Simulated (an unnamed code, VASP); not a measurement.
## One calculation of Cs, two programs

```xyz
2
Lattice="0.0000 5.2619 5.2619 5.2619 0.0000 5.2619 5.2619 5.2619 0.0000" Properties=species:S:1:pos:R:3 pbc="T T T"
Cs   -1.3155   -1.3155   -1.3155
Cs    1.3155    1.3155    1.3155
```

Alike in both runs: task relaxation of cell and atoms; functional PBE; k mesh 6 × 6 × 6; occupations fermi-dirac, width 0.08 eV; no spin polarisation.

```csv
,VASP,unnamed code
version,VASP 6.6.1,unnamed code
potentials or method,"VASP PAW PBE potentials, release 64 (Cs_sv)","PAW with the unnamed code's default frozen-core files, scalar-relativistic"
plane-wave cutoff (eV),600,420
valence electrons in the cell,18,18
```

|  | VASP | unnamed code | unnamed code less VASP |
| --- | --- | --- | --- |
| relaxed volume (Å³/atom) | 187.98 | 186.64 | -1.339 |
| relaxed length of the cell vector where the two differ most in proportion (Å) | 8.101 | 8.082 | -0.0193 |

Neither program's run includes spin-orbit coupling. Noted on VASP's run: the volume moved by over 15 %.

Run times:

- unnamed code: 21 s of wall time on 1 thread of an Arm Neoverse V2, started by `dft run input.yaml --threads 1 --pin off --max-ram 2048MiB --backend cpu --events-out ev --progress --plain --runs-dir out`.

Each run was timed once on a host shared with other jobs, which can slow it. The unnamed code's time covers its whole relaxation, of 6 steps. The unnamed code was a development build. These times show the scale of the cost.
